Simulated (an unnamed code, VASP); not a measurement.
One calculation of ZnC4, two programs

Contents of INCAR:

```
SYSTEM = ZnC4
PREC = Accurate
ENCUT = 600
EDIFF = 1E-7
ISMEAR = 0
SIGMA = 0.1
LREAL = .False.
LASPH = .True.
NELM = 60
ALGO = Normal
ISIF = 3
LWAVE = .False.
LCHARG = .False.
GGA = PE
IBRION = 2
NSW = 90
EDIFFG = -0.04
```

Contents of KPOINTS:

```
Automatic mesh
0
Gamma
  6 6 6
  0 0 0
```

The input POSCAR:

```
ZnC4
1.0
   -2.8745112200      2.8745112200      1.7843847500
    2.8745112200     -2.8745112200      1.7843847500
    2.8745112200      2.8745112200     -1.7843847500
Zn C
1 4
Direct
    0.0000000000      0.0000000000      0.0000000000
    0.1997231400      0.3999603200      0.5996834600
    0.8002768600      0.6000396800      0.4003165400
    0.3999603200      0.8002768600      0.2002371800
    0.6000396800      0.1997231400      0.7997628200
```

Input for the unnamed code:

```yaml
crystal:
  lattice:
    - [-2.87451122, 2.87451122, 1.78438475]
    - [2.87451122, -2.87451122, 1.78438475]
    - [2.87451122, 2.87451122, -1.78438475]
  atoms:
    - { symbol: Zn, position: [0.0, 0.0, 0.0] }
    - { symbol: C, position: [0.19972314, 0.39996032, 0.59968346] }
    - { symbol: C, position: [0.80027686, 0.60003968, 0.40031654] }
    - { symbol: C, position: [0.39996032, 0.80027686, 0.20023718] }
    - { symbol: C, position: [0.60003968, 0.19972314, 0.79976282] }
basis:
  ecutwfc: 420
kpoints:
  mp_grid: { grid: [6, 6, 6] }
hamiltonian:
  xc: pbe
scf:
  occupations: { method: gaussian, width: 0.1 }
  lower_state_search: "off"
output:
  forces: true
  stress: true
  eigenvalues: true
relax:
  adjacent_minimum: "off"
  f_tol: 0.04
  max_steps: 70
  cell: { stress_tol: 0.4 }
```

Change from the starting cell: species swapped into the TmAu4 type (I4/m, No. 87).

Alike in both runs: task relaxation of cell and atoms; functional PBE; k mesh 6 × 6 × 6; occupations gaussian, width 0.1 eV; no spin polarisation.

```csv
,VASP,unnamed code
version,VASP 6.6.1,unnamed code
potentials or method,"VASP PAW PBE potentials, release 64 (Zn, C), cutoff 600 eV","scalar-relativistic, plane waves, PAW"
valence electrons in the cell,28,28
```

|  | VASP | unnamed code | unnamed code less VASP |
| --- | --- | --- | --- |
| gap on the k mesh at the Fermi level, each at its own relaxed structure (eV) | none | none | - |
| relaxed volume (Å³/atom) | 9.90 | 13.34 | +3.438 |
| relaxed cell length with the largest relative difference (Å) | 4.281 | 4.465 | +0.1832 |

A gap of «none» marks a metal or a gap that the smearing closes. One of these differences is far larger than is usual between the two programs; its cause wasn't traced.

Noted on VASP's run: the volume moved by over 15 %.

Run times:

- unnamed code: 120 s of wall time on 1 thread of an Intel Xeon at 2.7 GHz, started by `dft run input.yaml --threads 1 --pin off --max-ram 2560MiB --backend cpu --events-out ev --progress --plain --runs-dir out`.

Each time is that of a single run on a shared host, so it is rough. The unnamed code's time covers its whole relaxation, of 27 steps. The unnamed code was a development build. These times show the scale of the cost.
